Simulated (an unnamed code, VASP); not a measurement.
## One calculation of NbTe, two programs

INCAR

```
SYSTEM = NbTe
PREC     = Accurate       ! precision mode
ENCUT    = 520            ! plane-wave cutoff, eV
EDIFF    = 1E-7           ! SCF threshold, eV
ISMEAR   = -1             ! smearing method
SIGMA    = 0.05           ! smearing width, eV
LREAL    = .False.        ! projectors in reciprocal space
LASPH    = .True.         ! aspherical terms in the spheres
NELM     = 60             ! most SCF steps
ALGO     = Normal         ! electronic algorithm
ISIF     = 2              ! what is computed and relaxed
LWAVE    = .False.        ! write WAVECAR
LCHARG   = .False.        ! write CHGCAR
GGA      = PE             ! functional
NBANDS   = 16             ! bands
```

KPOINTS

```
regular mesh
0
Gamma
  8 8 8
  0 0 0
```

Contents of POSCAR:

```
NbTe
1.0
    3.4257000000      0.0000000000      0.0000000000
    0.0000000000      3.4257000000      0.0000000000
    0.0000000000      0.0000000000      3.4257000000
Nb Te
1 1
Direct
    0.4931030000      0.5000620000      0.4949070000
    0.0090090000     -0.0058380000      0.0082130000
```

File input.yaml:

```yaml
crystal:
  lattice:
    - [3.4257, 0.0, 0.0]
    - [0.0, 3.4257, 0.0]
    - [0.0, 0.0, 3.4257]
  atoms:
    - { symbol: Nb, position: [0.493103, 0.500062, 0.494907] }
    - { symbol: Te, position: [0.009009, -0.005838, 0.008213] }
kpoints:
  mp_grid: { grid: [8, 8, 8] }
scf:
  occupations: { method: fermi_dirac, width: 0.05 }
hamiltonian:
  xc: pbe
  pseudopotentials: { kind: all_electron, lapw: { basis_error: 0.001 } }
output:
  forces: true
  stress: true
  eigenvalues: true
  populations: true
```

Change from the starting cell: atoms moved at random, drawn with an rms of 0.05 Å.

Alike in both runs: task single point; functional PBE; k mesh 8 × 8 × 8; occupations fermi-dirac, width 0.05 eV; no spin polarisation.

|  | VASP | unnamed code |
| --- | --- | --- |
| version | VASP 6.6.1 | unnamed code |
| potentials or method | VASP PAW PBE potentials, release 64 (Nb_sv, Te), cutoff 520 eV | all-electron LAPW, scalar-relativistic |

```tsv
	VASP	unnamed code	unnamed code less VASP
gap on the k mesh at the Fermi level (eV)	none	none	-
pressure (GPa)	0.1	0.3	+0.21
traceless stress, the component that is largest in VASP (GPa)	0.37	0.37	+0.003
rms of the force components (eV/Å)	0.162	0.163	+0.0011
```

Atom by atom the forces differ by 0.001 eV/Å (rms over components). A gap of «none» marks a metal or a gap that the smearing closes. The unnamed code ran all-electron here, and VASP with PAW potentials.

Neither program's run includes spin-orbit coupling.

Cost of the runs:

|  | VASP | unnamed code |
| --- | --- | --- |
| wall time | not given | 252 s |
| run on | 1 core | 1 thread |
| processor | Intel Xeon 6975P-C (Granite Rapids) | Intel Xeon at 2.5 GHz (Skylake/Cascade Lake) |
| launch command | `mpirun -np 1 vasp_std > vasp.out` | `dft run input.yaml --threads 1 --pin off --max-ram 3072MiB --backend cpu --events-out ev --progress --plain --runs-dir out` |

Each time is that of a single run on a host shared with other jobs, which can slow it. A time includes anything else that the run computed. The unnamed code was a development build. These times show the scale of the cost.
